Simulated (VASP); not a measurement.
Crystal: NiO.

```
Ni O
1.0
     0.00000    2.09317    2.09317
     2.09317    0.00000    2.09317
     2.09317    2.09317    0.00000
Ni O
1 1
Cartesian
  0.0000 0.0000 0.0000
  2.0932 2.0932 2.0932
```

```yaml
Program: VASP 6.6.1
Task: relaxation of cell and atoms
Functional: PBE
Potentials_or_basis: VASP PAW PBE potentials, release 64 (Ni, O)
Cutoff: 600 eV
k_mesh: 8 × 8 × 8
Occupations: gaussian, width 0.1 eV
Spin: collinear spin, ferromagnetic start
Starting_moments: "[1.62, 0.33] μB"
```

At the start: pressure 4.1 GPa; volume 9.17 Å³/atom.

Problem. How do energy, volume and symmetry change on relaxing?

Solution. Over 3 steps the energy falls by 2.5 meV/atom and the volume is 9.37 Å³/atom (+2.2 %); space group Fm-3m (No. 225, to 0.1 Å) before and after; moment 1.84 μB per cell.

The path:
```
step  energy change (eV)  largest force (eV/Å)  pressure (GPa)  volume (Å³)
   1              0.0000                0.0000            4.12        18.34
   2             -0.0035                0.0000           -2.15        18.98
   3             -0.0051                0.0000            0.01        18.74
```

Final structure:
```
Ni O
1.0
     0.00000    2.10837    2.10837
     2.10837    0.00000    2.10837
     2.10837    2.10837    0.00000
Ni O
1 1
Direct
  0.00000 0.00000 0.00000
  0.50000 0.50000 0.50000
```

Caveat: a cell with one magnetic atom can't hold antiferromagnetic order, which such compounds often take.

The PBE cell relaxation behind this (2 atoms in its input) took 44 s on one MPI rank of Intel Xeon (Emerald Rapids). The command was `mpirun -np 1 vasp_std > vasp.out`. The host was shared with other jobs, which can slow a run.
